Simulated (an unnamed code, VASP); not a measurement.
# Si4Mo3: VASP beside the unnamed code

The input INCAR:

```
PREC = Accurate
ENCUT = 500
EDIFF = 1E-7
ISMEAR = 0
SIGMA = 0.2
LREAL = False
LASPH = True
NELM = 120
ALGO = Normal
ISIF = 3
LWAVE = False
LCHARG = False
GGA = PE
IBRION = 2
NSW = 36
EDIFFG = -0.08
GGA_COMPAT = False
NELMIN = 4
```

KPOINTS

```
regular mesh
0
Gamma
  4 4 3
```

Contents of POSCAR:

```
Si4Mo3
1.0
    5.1713649400      0.0000000000      0.0000000000
   -2.5856824700      4.4785334100      0.0000000000
    0.0000000000      0.0000000000      5.2476741600
Si Mo
4 3
Direct
    0.0000000000      0.0000000000      0.2596834300
    0.0000000000      0.0000000000      0.7403165700
    0.3333333300      0.6666666700      0.5000000000
    0.6666666700      0.3333333300      0.5000000000
    0.5000000000      0.0000000000      0.0000000000
    0.0000000000      0.5000000000      0.0000000000
    0.5000000000      0.5000000000      0.0000000000
```

Input for the unnamed code:

```yaml
crystal:
  lattice:
    - [5.17136494, 0.0, 0.0]
    - [-2.58568247, 4.47853341, 0.0]
    - [0.0, 0.0, 5.24767416]
  atoms:
    - { symbol: Si, position: [0.0, 0.0, 0.25968343] }
    - { symbol: Si, position: [0.0, 0.0, 0.74031657] }
    - { symbol: Si, position: [0.33333333, 0.66666667, 0.5] }
    - { symbol: Si, position: [0.66666667, 0.33333333, 0.5] }
    - { symbol: Mo, position: [0.5, 0.0, 0.0] }
    - { symbol: Mo, position: [0.0, 0.5, 0.0] }
    - { symbol: Mo, position: [0.5, 0.5, 0.0] }
basis:
  ecutwfc: 420
kpoints:
  mp_grid: { grid: [4, 4, 3] }
hamiltonian:
  xc: pbe
scf:
  occupations: { method: gaussian, width: 0.2 }
  lower_state_search: "off"
output:
  forces: true
  stress: true
  eigenvalues: true
relax:
  adjacent_minimum: "off"
  f_tol: 0.08
  max_steps: 16
  cell: { stress_tol: 0.8 }
```

Change from the starting cell: species swapped into the Hf4Al3 type (P6/mmm, No. 191).

Alike in both runs: task relaxation of cell and atoms; functional PBE; k mesh 4 × 4 × 3; occupations gaussian, width 0.2 eV; no spin polarisation.

|  | VASP | unnamed code |
| --- | --- | --- |
| version | VASP 6.6.1 | unnamed code |
| potentials or method | VASP PAW PBE potentials, release 64 (Si, Mo_sv), cutoff 500 eV | scalar-relativistic, plane waves, PAW |
| valence electrons in the cell | 58 | 58 |

The unnamed code gave:

| Property | Result |
| --- | --- |
| gap on the k mesh at the Fermi level, each at its own relaxed structure (eV) | none |
| relaxed volume (Å³/atom) | 15.29 |
| relaxed cell length with the largest relative difference (Å) | 4.407 |

Estimate VASP's values.

gap on the k mesh at the Fermi level, each at its own relaxed structure (eV): none; relaxed volume (Å³/atom): 15.30; relaxed cell length with the largest relative difference (Å): 4.412.

A gap of «none» marks a metal or a gap that the smearing closes.

The k mesh is coarse, so the values compare programs but aren't converged.

Time and hardware:

- unnamed code: 18 s of wall time on 1 thread of an Intel Xeon 6975P-C (Granite Rapids), started by `dft run input.yaml --threads 1 --pin off --max-ram 2560MiB --backend cpu --events-out ev --progress --plain --runs-dir out`.

Each time is that of a single run on a shared host, so it is rough. The unnamed code's time covers its whole relaxation, of 8 steps. The unnamed code was a development build.
